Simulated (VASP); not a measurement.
# La35YO53 (a cell with a defect) in VASP: single point with PBE

Aim: the single point of La35YO53 (a cell with a defect) with PBE.

All numbers are computed with VASP 6.6.1; they aren't measurements. Logs are shortened: lines on timing, memory, paths and dates and some standing lists are left out, and cuts for length are marked.

## (1) The cell of the first run

The cell holds a defect, 89 atoms: a = 11.822 Å, b = 11.822 Å, c = 12.376 Å, α = 90.00°, β = 90.00°, γ = 120.00°.

## (2) Single point, PBE

File INCAR:

```
SYSTEM = La35YO53
PREC = Accurate
ENCUT = 520
EDIFF = 1E-6
ISMEAR = -1
SIGMA = 0.01
LREAL = Auto
LASPH = .TRUE.
NELM = 200
ALGO = Normal
ISIF = 2
LWAVE = .FALSE.
LCHARG = .FALSE.
GGA = PE
NELECT = 712.0
NBANDS = 407
GGA_COMPAT = .FALSE.
LMAXMIX = 6
```

File KPOINTS:

```
regular mesh
0
G
  1 1 1
  0 0 0
```

File POSCAR:

```
La35YO53
1.0
   11.8217180600     -0.0000000900      0.0000000000
   -5.9108589500     10.2379082000      0.0000000000
    0.0000000000      0.0000000000     12.3757188400
La O Y
35 53 1
Direct
    0.2125422666      0.1070554646      0.3840570444
    0.1160015300      0.2222834944      0.1269036587
    0.2199847146      0.1101297255      0.8707947505
    0.1040266257      0.2200718121      0.6263098815
    0.2279159926      0.4462279727      0.3748095008
    0.1108813889      0.5550300803      0.1249920122
    0.2219032581      0.4468949057      0.8755211023
    0.1101930940      0.5535743141      0.6186747694
    0.2227348575      0.7786720553      0.3754349998
    0.1156036366      0.8937091280      0.1264693405
    0.2205859413      0.7743901259      0.8750924403
    0.1077535028      0.8868603656      0.6237850181
    0.5612275096      0.1070821333      0.3840342578
    0.4442640606      0.2217803672      0.1010537663
    0.5568661570      0.1101365658      0.8708438790
    0.4464292875      0.2261182651      0.6170888414
    0.4473518473      0.5491889486      0.1284316508
    0.5570310827      0.4472259333      0.8724824909
    0.4477309777      0.5594458290      0.6233967578
    0.5551568308      0.7768124010      0.3746596105
    0.4449364894      0.8937534759      0.1264605329
    0.5502214650      0.7758002801      0.8804661887
    0.4458849008      0.8869128207      0.6237688574
    0.8890441176      0.1114260900      0.3754896229
    0.7730755083      0.2222952214      0.1268723070
    0.8901430608      0.1135745757      0.8833583036
    0.7827849741      0.2200942836      0.6263198203
    0.8851424648      0.4461976988      0.3748031173
    0.7684728313      0.5491159873      0.1285044546
    0.8918649353      0.4469094654      0.8755194862
    0.7785367335      0.5593787284      0.6234246349
    0.8883731287      0.7767670822      0.3746996890
    0.7775912661      0.8883544267      0.1258655776
    0.8923729106      0.7758317349      0.8804760468
    0.7780418928      0.8892928997      0.6299293884
    0.2396121286      0.1195535257      0.1909739572
    0.1107465938      0.2238160340      0.3243902881
    0.0160243913      0.0081409210      0.0052298376
    0.2214666751      0.1122957930      0.6715428904
    0.1093323349      0.2230577736      0.8225217566
    0.0025665465      0.0031809233      0.4965389146
    0.2244995304      0.4460979656      0.1800080487
    0.1102527889      0.5537248332      0.3289668303
    0.0031955540      0.3397017176     -0.0017844620
    0.2250475240      0.4422537233      0.6696752009
    0.1105274936      0.5541427896      0.8133390173
   -0.0054664397      0.3224753470      0.5080989704
    0.2219737668      0.7771031801      0.1799891407
    0.1093779511      0.8878368347      0.3236954598
    0.0058835999      0.6657191945     -0.0071113445
    0.2233808479      0.7799704651      0.6688506831
    0.1103631630      0.8880330662      0.8195331626
   -0.0054147028      0.6684185740      0.5002542543
    0.5466773904      0.1196090085      0.1909556956
    0.3327762553     -0.0012197775      0.0028948621
    0.5575732040      0.1123199220      0.6715479002
    0.4442484901      0.2217556551      0.8269981835
    0.3438802529      0.0209379716      0.4833927691
    0.5431025050      0.4195266225      0.1994665548
    0.4502832591      0.5568525258      0.3238595715
    0.3347046589      0.3340913948      0.0040887322
    0.5565113473      0.4462382316      0.6775579753
    0.4442503474      0.5578736328      0.8217394182
    0.3605659551      0.3284517664      0.4757159625
    0.5542078117      0.7766633471      0.1736319343
    0.4452423812      0.8878817687      0.3236539268
    0.3267825092      0.6656294329     -0.0070756294
    0.5594998367      0.7797897670      0.6786759710
    0.4444566946      0.8880463531      0.8195480304
    0.3405755155      0.6684505171      0.5001722389
    0.8893251587      0.1118754982      0.1739495724
    0.7797815394      0.2238166260      0.3243449574
    0.6589536769      0.0082163326      0.0052602197
    0.8860663862      0.1054071846      0.6837765232
    0.7804529046      0.2230598307      0.8225506035
    0.6673615218      0.0031812221      0.4965078861
    0.8883617322      0.4461102787      0.1799812220
    0.7732713930      0.5567876717      0.3238868022
    0.6660793722      0.3341689526      0.0041562030
    0.8840686006      0.4422850832      0.6697954363
    0.7804760923      0.5578868221      0.8217847489
    0.6347468582      0.3286479026      0.4757904633
    0.8892345463      0.7766116793      0.1736466405
    0.7775336875      0.8882961140      0.3207170469
    0.6561379381      0.6455531667      0.0095310019
    0.8870413217      0.7797885978      0.6787014240
    0.7768670911      0.8869666432      0.8358219942
    0.6591115345      0.6514844565      0.4949843382
    0.5638785628      0.4610103899      0.3827825326
```

Potentials or basis: VASP PAW PBE potentials, release 64 (La, O, Y_sv).

Started as:

```
> cat potpaw_PBE.64/La/POTCAR potpaw_PBE.64/O/POTCAR potpaw_PBE.64/Y_sv/POTCAR > POTCAR
> mpirun -np 1 vasp_gam > vasp.out
```

OUTCAR:

```text
SYSTEM = La35YO53
   PREC = Accurate
   ENCUT = 520
   EDIFF = 1E-6
   ISMEAR = -1
   LREAL = Auto
   LASPH = .TRUE.
   NELM = 200
   ISIF = 2
   GGA = PE
   NELECT = 712.0

 ion  position               nearest neighbor table
   1  0.213  0.107  0.384-  37 2.36  49 2.37  36 2.41  58 2.56  41 2.56  64 2.57
   2  0.116  0.222  0.127-  42 2.38  71 2.39  37 2.45  36 2.45  38 2.66  61 2.71
   3  0.220  0.110  0.871-  57 2.36  52 2.36  40 2.37  39 2.47  38 2.67  55 2.82  61 2.82  14 3.66

   4  0.104  0.220  0.626-  45 2.34  74 2.34  39 2.37  40 2.43  47 2.62  41 2.74
   5  0.228  0.446  0.375-  37 2.36  60 2.36  43 2.37  42 2.41  70 2.75  89 3.89
   6  0.111  0.555  0.125-  48 2.37  77 2.38  42 2.38  43 2.52  44 2.71  50 2.75  67 2.75
   7  0.222  0.447  0.876-  46 2.37  63 2.37  40 2.38  45 2.55  67 2.67  44 2.71  61 2.80
   8  0.110  0.554  0.619-  51 2.40  80 2.40  45 2.40  46 2.41  47 2.73  70 2.78  53 2.78
   9  0.223  0.779  0.375-  66 2.37  49 2.37  43 2.37  48 2.42  70 2.80  53 2.80  58 2.82
  10  0.116  0.894  0.126-  48 2.38  83 2.39  49 2.44  36 2.45  38 2.66  55 2.70
  11  0.221  0.774  0.875-  46 2.38  69 2.39  52 2.39  51 2.55  50 2.64  67 2.64  55 2.79
  12  0.108  0.887  0.624-  51 2.35  86 2.36  39 2.38  52 2.42  53 2.71  41 2.76
  13  0.561  0.107  0.384-  72 2.36  66 2.37  54 2.41  58 2.56  76 2.56  82 2.57
  14  0.444  0.222  0.101-  59 2.36  54 2.37  36 2.37  79 2.57  61 2.57  55 2.59  18 3.65  15 3.66
                             3 3.66
  15  0.557  0.110  0.871-  57 2.36  69 2.36  75 2.37  56 2.47  73 2.67  55 2.82  79 2.83  14 3.66
[... 64 lines left out ...]
  75  0.780  0.223  0.823-  15 2.37  26 2.37  30 2.38  27 2.43
  76  0.667  0.003  0.497-  13 2.56  24 2.72  27 2.74  23 2.76  20 2.76
  77  0.888  0.446  0.180-  29 2.37   6 2.38  25 2.38  28 2.41
  78  0.773  0.557  0.324-  89 2.27  32 2.34  28 2.36  29 2.42
  79  0.666  0.334  0.004-  14 2.57  29 2.69  25 2.71  18 2.80  30 2.81  15 2.83
  80  0.884  0.442  0.670-  27 2.34  31 2.35   8 2.40  30 2.55
  81  0.780  0.558  0.822-  34 2.35  30 2.37  18 2.37  31 2.46
  82  0.635  0.329  0.476-  89 2.41  13 2.57  16 2.60
  83  0.889  0.777  0.174-  33 2.36  10 2.39  29 2.40  32 2.49
  84  0.778  0.888  0.321-  20 2.37  32 2.37  24 2.38  33 2.41
  85  0.656  0.646  0.010-  17 2.60  29 2.60  18 2.65
  86  0.887  0.780  0.679-  35 2.32  31 2.36  12 2.36  34 2.50
  87  0.777  0.887  0.836-  34 2.39  22 2.39  26 2.39  35 2.55
  88  0.659  0.651  0.495-  89 2.39  19 2.69  31 2.69  32 2.78  20 2.78
  89  0.564  0.461  0.383-  78 2.27  60 2.27  59 2.31  88 2.39  82 2.41  64 2.41  19 3.70  31 3.70
                            16 3.77  29 3.78  17 3.79  32 3.79  20 3.79   5 3.89  28 3.89

  LATTYP: Found a hexagonal cell.
 ALAT       =    11.8217180600
 C/A-ratio  =     1.0468629667

  Lattice vectors:

 A1 = (  11.8217180600,  -0.0000000900,   0.0000000000)
 A2 = (  -5.9108589500,  10.2379082000,   0.0000000000)
 A3 = (   0.0000000000,   0.0000000000,  12.3757188400)

Analysis of symmetry for initial positions (statically):
=====================================================================
 Subroutine PRICEL returns:
 Original cell was already a primitive cell.

 Routine SETGRP: Setting up the symmetry group for a
 hexagonal supercell.

 Subroutine GETGRP returns: Found  1 space group operations
 (whereof  1 operations were pure point group operations)
 out of a pool of 24 trial point group operations.

The static configuration has the point symmetry C_1 .

Analysis of symmetry for dynamics (positions and initial velocities):
=====================================================================
 Subroutine PRICEL returns:
 Original cell was already a primitive cell.

 Routine SETGRP: Setting up the symmetry group for a
[... 238 lines left out ...]
   k-points           NKPTS =      1   k-points in BZ     NKDIM =      1   number of bands    NBANDS=    407
   number of dos      NEDOS =    301   number of ions     NIONS =     89
   total plane-waves  NPLWV = 777600
   dimension x,y,z NGX =    90 NGY =   90 NGZ =   96
   dimension x,y,z NGXF=   180 NGYF=  180 NGZF=  192
   ions per type =              35  53   1
   NGX,Y,Z   is equivalent  to a cutoff of  12.66, 12.66, 12.90 a.u.
   NGXF,Y,Z  is equivalent  to a cutoff of  25.31, 25.31, 25.79 a.u.
 SYSTEM =  La35YO53
   PREC   = accura    normal or accurate (medium, high low for compatibility)
   ISTART =      0    job   : 0-new  1-cont  2-samecut
   ICHARG =      2    charge: 1-file 2-atom 10-const
   ISPIN  =      1    spin polarized calculation?
   LNONCOLLINEAR =      F non collinear calculations
   LSORBIT =      F    spin-orbit coupling
   LASPH  =      T    aspherical Exc in radial PAW
   ENCUT  =  520.0 eV  38.22 Ry    6.18 a.u.  21.98 21.98 23.01*2*pi/ulx,y,z
   NELM   =    200;   NELMIN=  2; NELMDL= -5     # of ELM steps
   EDIFF  = 0.1E-05   stopping-criterion for ELM
   LREAL  =      T    real-space projection
   EDIFFG = 0.1E-04   stopping-criterion for IOM
   NSW    =      0    number of steps for IOM
   IBRION =     -1    ionic relax: 0-MD 1-quasi-New 2-CG
   NFREE  =      0    steps in history (QN), initial steepest desc. (CG)
   ISIF   =      2    stress and relaxation
   ISYM   =      2    0-nonsym 1-usesym 2-fastsym
   POTIM  = 0.5000    time-step for ionic-motion
   TEBEG  =    0.0;   TEEND  =   0.0 temperature during run
   PSTRESS=    0.0 pullay stress
   NELECT =     712.0000    total number of electrons
   NUPDOWN=      -1.0000    fix difference up-down
   EMIN   =  10.00;   EMAX   =-10.00  energy-range for DOS
   EFERMI =   0.00;   METHOD = LEGACY
   ISMEAR =    -1;   SIGMA  =   0.01  broadening in eV -4-tet -1-fermi 0-gaus
   EFERMI_NEDOS =   21; number of points for ismear=-14 and -15
   IALGO  =     38    algorithm
   IMIX   =      4    mixing-type and parameters
     AMIX     =   0.40;   BMIX     =  1.00
     AMIX_MAG =   1.60;   BMIX_MAG =  1.00
  volume/ion in A,a.u.               =      16.83       113.57
  Fermi-wavevector in a.u.,A,eV,Ry     =   1.277656  2.414421 22.210230  1.632406
  Thomas-Fermi vector in A             =   2.410244
   LORBIT       =      0    0 simple, 1 ext, 2 COOP (PROOUT), +10 PAW based schemes
   GGA     = PE    functional components
   LHFCALC =     F    Hartree Fock is set to
   AEXX    =    0.0000 exact exchange contribution
   IVDW    =     0    specifies the selected vdW correction
   LEPSILON=     F    determine dielectric tensor
   LRPA    =     F    only Hartree local field effects (RPA)
 non-spin polarized calculation
  energy-cutoff  :      520.00
  volume of cell :     1497.83
 maximum number of plane-waves:     20145
 NGX is ok and might be reduce to    90
   NGX = 43   NGY = 43   NGZ = 47

 number of electron     711.9999961 magnetization

 Free energy of the ion-electron system (eV)
  ---------------------------------------------------
  ext. energy  EPLUGINS =         0.00000000
  ---------------------------------------------------
  free energy    TOTEN  =      -760.80572392 eV

  energy without entropy =     -760.80572392  energy(sigma->0) =     -760.80572392

 E-fermi :   5.9566     XC(G=0): -10.3039

 val. band max:        5.6359048851   @ k =   0.0000   0.0000   0.0000
 cond. band min:       9.3011340275   @ k =   0.0000   0.0000   0.0000
 fundamental gap:      3.6652291425
 Fermi energy:         5.9565835363

 k-point     1 :       0.0000    0.0000    0.0000
  band No.  band energies     occupation
      1     -34.2492      2.00000
      2     -24.2497      2.00000
      3     -24.1839      2.00000
      4     -24.1299      2.00000
      5     -24.1183      2.00000
      6     -24.1167      2.00000
[... 360 lines left out ...]
    367       9.9052      0.00000
    368       9.9445      0.00000
 [bands above 368 left out]

------------------------ aborting loop because EDIFF is reached ----------------------------------------

  FORCE on cell =-STRESS in cart. coord.  units (eV):
  Direction    XX          YY          ZZ          XY          YZ          ZX
  --------------------------------------------------------------------------------------
  -------------------------------------------------------------------------------------
  Total      -25.0783736    -25.6600968    -25.2423836      0.0088458      0.2200428     -0.0088471
  in kB      -26.8254916    -27.4477413    -27.0009276      0.0094621      0.2353724     -0.0094634
  external PRESSURE =     -27.0913868 kB  Pullay stress =       0.0000000 kB

 VOLUME and BASIS-vectors are now :
 -----------------------------------------------------------------------------
  energy-cutoff  :      520.00
  volume of cell :     1497.83
      direct lattice vectors                 reciprocal lattice vectors
    11.821718060 -0.000000090  0.000000000     0.084590074  0.048838101  0.000000000
    -5.910858950 10.237908200  0.000000000     0.000000001  0.097676203  0.000000000
     0.000000000  0.000000000 12.375718840     0.000000000  0.000000000  0.080803387

 POSITION                                       TOTAL-FORCE (eV/Angst)
 -----------------------------------------------------------------------------------
      1.87983      1.09602      4.75298        -0.005548     -0.012553      0.003121
      0.05745      2.27572      1.57052        -0.001562      0.000863      0.004416
      1.94964      1.12750     10.77671         0.001363     -0.001336     -0.010703
     -0.07104      2.25308      7.75104         0.001566     -0.004018      0.012767
      0.05677      4.56844      4.63854        -0.010965      0.000497     -0.015696
     -1.96990      5.68235      1.54687         0.001676     -0.001748      0.004137
[... 81 lines left out ...]
      3.94100      6.66984      6.12579        -0.000026      0.013852      0.005745
      3.94105      4.71978      4.73721         0.000464     -0.002974     -0.010700
 -----------------------------------------------------------------------------------
    total drift:                                0.002548     -0.019308      0.005087

  FREE ENERGIE OF THE ION-ELECTRON SYSTEM (eV)
  ---------------------------------------------------
  free  energy   TOTEN  =      -760.8057239169 eV

  energy  without entropy=     -760.8057239169  energy(sigma->0) =     -760.80572392
```

Run time: 1.6 h. Hardware: 1 thread of AMD EPYC 7R13, shared host; peak memory 1.6 GiB.

Results:

```
Free energy   : -760.8057 eV
Largest force : 0.034 eV/Å
```

Forces in eV/Å, atoms in the order of the input:
```
La  -0.006 -0.013  0.003
La  -0.002  0.001  0.004
La   0.001 -0.001 -0.011
La   0.002 -0.004  0.013
La  -0.011  0.000 -0.016
La   0.002 -0.002  0.004
La  -0.001 -0.004 -0.014
La   0.001  0.002  0.024
La   0.000 -0.001 -0.013
La  -0.003  0.002  0.007
La   0.000  0.002 -0.016
La   0.001  0.008  0.015
La   0.006 -0.012  0.004
La  -0.003 -0.002 -0.008
La   0.000 -0.003 -0.016
La   0.000 -0.018  0.029
La  -0.002 -0.001  0.012
La  -0.001  0.001 -0.026
La  -0.005  0.001  0.027
La   0.003 -0.002 -0.011
La   0.001  0.001  0.006
La   0.005  0.004 -0.021
La   0.000  0.006  0.017
La   0.004 -0.001 -0.006
La   0.001  0.001  0.004
La   0.001 -0.002 -0.017
La   0.000 -0.004  0.014
La   0.005  0.003 -0.015
La   0.004 -0.001  0.009
La   0.001 -0.002 -0.012
La   0.001  0.004  0.025
La   0.000 -0.001 -0.014
La   0.000 -0.002  0.010
La  -0.004  0.004 -0.021
La  -0.001  0.004  0.016
O    0.007  0.005  0.000
O   -0.002  0.004  0.005
O    0.002  0.000  0.009
O    0.003  0.000 -0.009
O   -0.004  0.003  0.004
O    0.004 -0.003 -0.008
O    0.002  0.002 -0.001
O    0.000 -0.001  0.010
O    0.000  0.004  0.003
O   -0.002  0.006 -0.012
O   -0.001  0.003  0.012
O    0.000  0.000  0.003
O    0.000 -0.007  0.001
O   -0.003 -0.006  0.004
O    0.003  0.002 -0.001
O    0.000 -0.005 -0.006
O    0.000 -0.004  0.001
O   -0.003 -0.005 -0.005
O   -0.004  0.003  0.001
O    0.000  0.001  0.005
O   -0.003  0.000 -0.009
O    0.000  0.006  0.011
O    0.000  0.007 -0.008
O    0.001 -0.012 -0.009
O   -0.025  0.010 -0.003
O    0.004  0.002  0.009
O    0.001  0.005 -0.005
O   -0.002 -0.001  0.003
O    0.005  0.001 -0.003
O   -0.002  0.001 -0.002
O    0.004 -0.003  0.004
O   -0.004  0.002 -0.001
O   -0.004 -0.002 -0.008
O    0.002 -0.001  0.002
O    0.003 -0.003 -0.003
O   -0.001  0.001 -0.001
O    0.002  0.004  0.005
O   -0.004  0.000  0.008
O   -0.001  0.001 -0.008
O    0.002  0.002  0.005
O   -0.007 -0.001 -0.009
O   -0.003  0.002  0.000
O    0.027  0.013 -0.004
O   -0.004  0.000  0.007
O    0.001  0.004 -0.013
O    0.001 -0.001  0.003
O    0.000 -0.006 -0.001
O   -0.001  0.001 -0.002
O    0.001  0.001  0.006
O    0.001 -0.008  0.006
O    0.005 -0.005 -0.008
O    0.000  0.001  0.009
O    0.000  0.014  0.006
Y    0.000 -0.003 -0.011
```

Caveat: the k points lie up to 0.61 Å⁻¹ apart; the cell carries a net charge on a neutralising background, which shifts energy and pressure; the cell is charged against a uniform background, so pressure and absolute levels hang on convention; spin-orbit coupling is left out, which moves the levels of the heavy elements.
